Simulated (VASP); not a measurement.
Here is a VASP 6.6.1 calculation.

File INCAR:

```
SYSTEM = Sb
PREC = Accurate
ENCUT = 600
EDIFF = 1E-6
ISMEAR = 0
SIGMA = 0.1
LREAL = .FALSE.
LASPH = .TRUE.
NELM = 60
ALGO = Normal
ISIF = 3
LWAVE = .FALSE.
LCHARG = .FALSE.
GGA = PE
IBRION = 2
NSW = 100
EDIFFG = -0.01
```

The input KPOINTS:

```
Automatic mesh
0
G
  12 12 6
  0 0 0
```

Contents of POSCAR:

```
Sb
1.0
    4.2524400684     -0.0000000289      0.0000000000
   -2.1262200092      3.6827211418      0.0000000000
    0.0000000000      0.0000000000      9.7057662000
Sb
4
Direct
    0.0000000000      0.0000000000      0.7892080000
    0.0000000000      0.0000000000      0.2107920000
    0.3333333333      0.6666666667      0.6269890000
    0.6666666667      0.3333333333      0.3730110000
```

Potentials or basis: VASP PAW PBE potentials, release 64 (Sb).

Run with:

```bash
$ cat potpaw_PBE.64/Sb/POTCAR > POTCAR
$ mpirun -np 1 vasp_std > vasp.out
```

(1) What does it give for the space group after relaxing (to 0.1 Å)?

(2) Estimate the relaxed volume.

(3) Estimate the relaxed cell.

Answers

(1) P-3m1 (No. 164).

(2) 38.03 Å³/atom.

(3) a = 4.252 Å, b = 4.252 Å, c = 9.715 Å, α = 90.00°, β = 90.00°, γ = 120.00°.

The PBE cell relaxation behind this (4 atoms in its input) took 5.9 min of wall time on one MPI rank of Intel Xeon Platinum 8259CL (Skylake/Cascade Lake). The host was shared with other jobs.
